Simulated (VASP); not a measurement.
# YbTe2H (P2_1/m) in VASP: single point with r2SCAN

Aim: the single point of YbTe2H with r2SCAN.

Everything below comes from runs of VASP 6.6.1. Logs are shortened: lines on timing, memory, paths and dates and some standing lists are left out, and cuts for length are marked.

### 1 The cell of the first run

It takes space group P2_1/m (No. 11, monoclinic). The conventional cell has a = 5.407 Å, b = 4.533 Å, c = 7.433 Å, α = 90.00°, β = 109.30°, γ = 90.00°. Within 1.7 Å of Te (site symmetry m) lie 1 H at 1.24 Å. Te (site symmetry m) has 4 Yb at 2.86 to 2.87 Å and 3 H at 3.42 to 3.68 Å and 5 Te at 3.58 to 3.66 Å within 3.8 Å. Within 3.8 Å of Yb (site symmetry m) lie 7 Te at 2.86 to 3.00 Å and 3 H at 3.59 to 3.77 Å. Within 1.7 Å of H (site symmetry m) lie 1 Te at 1.24 Å.

### 2 Single point, r2SCAN

Input file POSCAR:

```
YbTe2H
1.0
    7.4332581500      0.0000000000      0.0000000000
    0.0000000000      4.5334005600      0.0000000000
   -1.7871479400      0.0000000000      5.1032801400
Te Yb H
4 2 2
Direct
    0.5710000000      0.7500000000      0.7550000000
    0.4290000000      0.2500000000      0.2450000000
    0.0580000000      0.7500000000      0.7710000000
    0.9420000000      0.2500000000      0.2290000000
    0.1918000000      0.7500000000      0.3310000000
    0.8082000000      0.2500000000      0.6690000000
    0.5820000000      0.7500000000      0.9880000000
    0.4180000000      0.2500000000      0.0120000000
```

Input file INCAR.step1:

```
SYSTEM = YbTe2H
PREC = Accurate
ENCUT = 520
ISMEAR = -5
SIGMA = 0.1
LREAL = .False.
LASPH = .True.
NELM = 100
LMAXMIX = 6
NBANDS = 47
GGA = PE
ALGO = Normal
EDIFF = 1E-4
LWAVE = .True.
LCHARG = .False.
```

Input file INCAR.step2:

```
SYSTEM = YbTe2H
PREC = Accurate
ENCUT = 520
EDIFF = 1E-7
ISMEAR = -1
SIGMA = 0.1
LREAL = .False.
LASPH = .True.
NELM = 100
ALGO = Normal
ISIF = 2
LWAVE = .False.
LCHARG = .False.
LMAXMIX = 6
METAGGA = R2SCAN
LMIXTAU = .True.
LORBIT = 10
NBANDS = 47
ISTART = 1
```

Input file KPOINTS:

```
regular mesh
0
Gamma
  3 4 4
  0 0 0
```

Potentials or basis: VASP PAW PBE potentials, release 64 (Te, Yb, H).

Started as:

```bash
$ cat potpaw_PBE.64/Te/POTCAR potpaw_PBE.64/Yb/POTCAR potpaw_PBE.64/H/POTCAR > POTCAR
$ cp INCAR.step1 INCAR
$ mpirun -np 1 vasp_std > vasp.out
$ cp INCAR.step2 INCAR
$ mpirun -np 1 vasp_std > vasp.out
```

OUTCAR:

```text
SYSTEM = YbTe2H
   PREC = Accurate
   ENCUT = 520
   EDIFF = 1E-7
   ISMEAR = -1
   LREAL = .False.
   LASPH = .True.
   NELM = 100
   ISIF = 2
   METAGGA = R2SCAN
   LORBIT = 10
   ISTART = 1

 ion  position               nearest neighbor table
   1  0.571  0.750  0.755-   7 1.24   5 2.99   6 3.00   6 3.00   2 3.45   2 3.45   3 3.59
   2  0.429  0.250  0.245-   8 1.24   6 2.99   5 3.00   5 3.00   1 3.45   1 3.45   4 3.59
   3  0.058  0.750  0.771-   5 2.86   6 2.87   6 2.87   5 2.87   4 3.58   4 3.58   1 3.59   4 3.66
                             4 3.66
   4  0.942  0.250  0.229-   6 2.86   5 2.87   5 2.87   6 2.87   3 3.58   3 3.58   2 3.59   3 3.66
                             3 3.66
   5  0.192  0.750  0.331-   3 2.86   4 2.87   4 2.87   3 2.87   1 2.99   2 3.00   2 3.00
   6  0.808  0.250  0.669-   4 2.86   3 2.87   3 2.87   4 2.87   2 2.99   1 3.00   1 3.00
   7  0.582  0.750  0.988-   1 1.24
   8  0.418  0.250  0.012-   2 1.24

  LATTYP: Found a simple monoclinic cell.
 ALAT       =     5.4071587684
 B/A-ratio  =     0.8384071477
 C/A-ratio  =     1.3747068411
 COS(beta)  =    -0.3305151590

  Lattice vectors:

 A1 = (  -1.7871479400,   0.0000000000,   5.1032801400)
 A2 = (   0.0000000000,  -4.5334005600,   0.0000000000)
 A3 = (   7.4332581500,   0.0000000000,   0.0000000000)

Analysis of symmetry for initial positions (statically):
=====================================================================
 Subroutine PRICEL returns:
 Original cell was already a primitive cell.

 Routine SETGRP: Setting up the symmetry group for a
 simple monoclinic supercell.

 Subroutine GETGRP returns: Found  4 space group operations
 (whereof  2 operations were pure point group operations)
 out of a pool of  4 trial point group operations.

The static configuration has the point symmetry S_2 .
 The point group associated with its full space group is C_2h.

Analysis of symmetry for dynamics (positions and initial velocities):
=====================================================================
 Subroutine PRICEL returns:
 Original cell was already a primitive cell.

 Routine SETGRP: Setting up the symmetry group for a
 simple monoclinic supercell.

 Subroutine GETGRP returns: Found  4 space group operations
 (whereof  2 operations were pure point group operations)
 out of a pool of  4 trial point group operations.

The dynamic configuration has the point symmetry S_2 .
 The point group associated with its full space group is C_2h.

 Subroutine INISYM returns: Found  4 space group operations
 (whereof  2 operations are pure point group operations),
 and found     1 'primitive' translations

----------------------------------------------------------------------------------------

                                     Primitive cell

  volume of cell :     171.9700

  direct lattice vectors                    reciprocal lattice vectors
     7.433258150  0.000000000  0.000000000     0.134530509  0.000000000  0.047112037
     0.000000000  4.533400560  0.000000000     0.000000000  0.220584964  0.000000000
    -1.787147940  0.000000000  5.103280140     0.000000000  0.000000000  0.195952402

  length of vectors
     7.433258150  4.533400560  5.407158768     0.142541228  0.220584964  0.195952402

  position of ions in fractional coordinates (direct lattice)
     0.571000000  0.750000000  0.755000000
     0.429000000  0.250000000  0.245000000
     0.058000000  0.750000000  0.771000000
     0.942000000  0.250000000  0.229000000
     0.191800000  0.750000000  0.331000000
     0.808200000  0.250000000  0.669000000
     0.582000000  0.750000000  0.988000000
     0.418000000  0.250000000  0.012000000

  ion indices of the primitive-cell ions
   primitive index   ion index
                 1           1
                 2           2
                 3           3
                 4           4
                 5           5
                 6           6
                 7           7
                 8           8

----------------------------------------------------------------------------------------

 KPOINTS: regular mesh

Automatic generation of k-mesh.
 Grid dimensions read from file:
 generate k-points for:    3    4    4

 Generating k-lattice:

  Cartesian coordinates                     Fractional coordinates (reciprocal lattice)
     0.044843503  0.000000000  0.015704012     0.333333333  0.000000000 -0.000000000
     0.000000000  0.055146241  0.000000000     0.000000000  0.250000000  0.000000000
     0.000000000  0.000000000  0.048988100     0.000000000  0.000000000  0.250000000

  Length of vectors
     0.047513743  0.055146241  0.048988100

  Shift w.r.t. Gamma in fractional coordinates (k-lattice)
     0.000000000  0.000000000  0.000000000

 Subroutine IBZKPT returns following result:
 ===========================================

 Found     21 irreducible k-points:

 Following reciprocal coordinates:
            Coordinates               Weight
  0.000000  0.000000  0.000000      1.000000
  0.333333  0.000000  0.000000      2.000000
  0.000000  0.250000  0.000000      2.000000
  0.333333  0.250000  0.000000      4.000000
  0.000000  0.500000  0.000000      1.000000
  0.333333  0.500000  0.000000      2.000000
[... 13 lines left out ...]
  0.000000  0.500000  0.500000      1.000000
  0.333333  0.500000  0.500000      2.000000
   k-points           NKPTS =     21   k-points in BZ     NKDIM =     21   number of bands    NBANDS=     47
   number of dos      NEDOS =    301   number of ions     NIONS =      8
   total plane-waves  NPLWV =  80640
   dimension x,y,z NGX =    56 NGY =   36 NGZ =   40
   dimension x,y,z NGXF=   112 NGYF=   72 NGZF=   80
   ions per type =               4   2   2
   NGX,Y,Z   is equivalent  to a cutoff of  12.52, 13.20, 12.30 a.u.
   NGXF,Y,Z  is equivalent  to a cutoff of  25.05, 26.40, 24.60 a.u.
 SYSTEM =  YbTe2H
   PREC   = accura    normal or accurate (medium, high low for compatibility)
   ISTART =      1    job   : 0-new  1-cont  2-samecut
   ICHARG =      0    charge: 1-file 2-atom 10-const
   ISPIN  =      1    spin polarized calculation?
   LNONCOLLINEAR =      F non collinear calculations
   LSORBIT =      F    spin-orbit coupling
   LASPH  =      T    aspherical Exc in radial PAW
   ENCUT  =  520.0 eV  38.22 Ry    6.18 a.u.  13.82  8.43 10.05*2*pi/ulx,y,z
   NELM   =    100;   NELMIN=  2; NELMDL=  0     # of ELM steps
   EDIFF  = 0.1E-06   stopping-criterion for ELM
   LREAL  =      F    real-space projection
   EDIFFG = 0.1E-05   stopping-criterion for IOM
   NSW    =      0    number of steps for IOM
   IBRION =     -1    ionic relax: 0-MD 1-quasi-New 2-CG
   NFREE  =      0    steps in history (QN), initial steepest desc. (CG)
   ISIF   =      2    stress and relaxation
   ISYM   =      2    0-nonsym 1-usesym 2-fastsym
   POTIM  = 0.5000    time-step for ionic-motion
   TEBEG  =    0.0;   TEEND  =   0.0 temperature during run
   PSTRESS=    0.0 pullay stress
   NELECT =      74.0000    total number of electrons
   NUPDOWN=      -1.0000    fix difference up-down
   EMIN   =  10.00;   EMAX   =-10.00  energy-range for DOS
   EFERMI =   0.00;   METHOD = LEGACY
   ISMEAR =    -1;   SIGMA  =   0.10  broadening in eV -4-tet -1-fermi 0-gaus
   EFERMI_NEDOS =   21; number of points for ismear=-14 and -15
   IALGO  =     38    algorithm
   IMIX   =      4    mixing-type and parameters
     AMIX     =   0.40;   BMIX     =  1.00
     AMIX_MAG =   1.60;   BMIX_MAG =  1.00
  volume/ion in A,a.u.               =      21.50       145.06
  Fermi-wavevector in a.u.,A,eV,Ry     =   1.235951  2.335608 20.783909  1.527574
  Thomas-Fermi vector in A             =   2.370579
   LORBIT       =     10    0 simple, 1 ext, 2 COOP (PROOUT), +10 PAW based schemes
   METAGGA = R2SCAN    functional components
   LHFCALC =     F    Hartree Fock is set to
   AEXX    =    0.0000 exact exchange contribution
   IVDW    =     0    specifies the selected vdW correction
   LEPSILON=     F    determine dielectric tensor
   LRPA    =     F    only Hartree local field effects (RPA)
 non-spin polarized calculation
  energy-cutoff  :      520.00
  volume of cell :      171.97
 maximum number of plane-waves:      4652
   NGX = 27   NGY = 17   NGZ = 21

 number of electron      73.9999996 magnetization

 Free energy of the ion-electron system (eV)
  ---------------------------------------------------
  ext. energy  EPLUGINS =         0.00000000
  ---------------------------------------------------
  free energy    TOTEN  =      -177.86080464 eV

  energy without entropy =     -177.57574636  energy(sigma->0) =     -177.71827550

 E-fermi :   5.4427     XC(G=0): -10.5287

 val. band max:        5.4301797007   @ k =   0.3333   0.2500   0.5000
 cond. band min:       5.4509882013   @ k =   0.3333   0.0000   0.5000
 fundamental gap:      0.0208085007
 Fermi energy:         5.4426672783

 k-point     1 :       0.0000    0.0000    0.0000
  band No.  band energies     occupation
      1     -47.4894      2.00000
      2     -47.4877      2.00000
      3     -19.2354      2.00000
      4     -19.2007      2.00000
      5     -19.1959      2.00000
      6     -19.1783      2.00000
[... 39 lines left out ...]
     46      10.9559      0.00000
     47      11.3124      0.00000
[... 998 lines left out ...]
     46      11.1250      0.00000
     47      11.6929      0.00000

------------------------ aborting loop because EDIFF is reached ----------------------------------------

  FORCE on cell =-STRESS in cart. coord.  units (eV):
  Direction    XX          YY          ZZ          XY          YZ          ZX
  --------------------------------------------------------------------------------------
  -------------------------------------------------------------------------------------
  Total       18.4828808     13.4352662     61.6904679      0.0000000      0.0000000    -13.8334746
  in kB      172.1977714    125.1711206    574.7459606      0.0000000      0.0000000   -128.8810718
  external PRESSURE =     290.7049509 kB  Pullay stress =       0.0000000 kB

 VOLUME and BASIS-vectors are now :
 -----------------------------------------------------------------------------
  energy-cutoff  :      520.00
  volume of cell :      171.97
      direct lattice vectors                 reciprocal lattice vectors
     7.433258150  0.000000000  0.000000000     0.134530509  0.000000000  0.047112037
     0.000000000  4.533400560  0.000000000     0.000000000  0.220584964  0.000000000
    -1.787147940  0.000000000  5.103280140     0.000000000  0.000000000  0.195952402

 POSITION                                       TOTAL-FORCE (eV/Angst)
 -----------------------------------------------------------------------------------
      2.89509      3.40005      3.85298         4.626693      0.000000    -17.348567
      2.75102      1.13335      1.25030        -4.626693      0.000000     17.348567
     -0.94676      3.40005      3.93463         1.271748     -0.000000      0.254154
      6.59287      1.13335      1.16865        -1.271748      0.000000     -0.254154
      0.83415      3.40005      1.68919         0.315939     -0.000000      0.267121
      4.81196      1.13335      3.41409        -0.315939      0.000000     -0.267121
      2.56045      3.40005      5.04204        -5.185251      0.000000     18.520370
      3.08566      1.13335      0.06124         5.185251      0.000000    -18.520370
 -----------------------------------------------------------------------------------
    total drift:                                0.000000      0.000000     -0.000000

  FREE ENERGIE OF THE ION-ELECTRON SYSTEM (eV)
  ---------------------------------------------------
  free  energy   TOTEN  =      -177.8608046413 eV

  energy  without entropy=     -177.5757463630  energy(sigma->0) =     -177.71827550

 total charge

# of ion       s       p       d       f       tot
--------------------------------------------------
    1        1.386   2.446   0.101   0.000   3.933
    2        1.386   2.446   0.101   0.000   3.933
    3        1.375   2.221   0.034   0.000   3.631
    4        1.375   2.221   0.034   0.000   3.631
    5        2.140   6.042   0.516  13.455  22.153
    6        2.140   6.042   0.516  13.455  22.153
    7        0.764   0.055   0.000   0.000   0.819
    8        0.764   0.055   0.000   0.000   0.819
--------------------------------------------------
tot         11.330  21.527   1.303  26.910  61.071
```

Run time: 55 min. Hardware: 1 thread of AMD EPYC 9R45 (Zen 5), shared host; peak memory 0.37 GiB.

What came out:

```yaml
Free_energy: -177.8608 eV
Pressure: 29.1 GPa
Largest_force: 19.233 eV/Å
Band_gap_on_the_k_mesh: zero (band 37 reaches 5.81 eV, above the bottom of band 38 at 5.09 eV)
Valence_electrons_inside_the_program's_atomic_spheres: Te 3.93, 3.63; Yb 22.15; H 0.82
```

Forces on the atoms (eV/Å):
```
Te    4.627   0.000 -17.349
Te   -4.627   0.000  17.349
Te    1.272   0.000   0.254
Te   -1.272   0.000  -0.254
Yb    0.316   0.000   0.267
Yb   -0.316   0.000  -0.267
H    -5.185   0.000  18.520
H     5.185   0.000 -18.520
```

Stress tensor (GPa, compression positive):
```
 17.22   0.00 -12.89
  0.00  12.52   0.00
-12.89   0.00  57.47
```

Caveat: the PAW data sets were made with another functional, which shifts forces and pressure a little; spin-orbit coupling is left out, which moves the levels of the heavy elements; without U or exact exchange the f levels are misplaced, which can close gaps and shift moments and volumes; tetrahedron occupations give inexact forces and stress in metals.
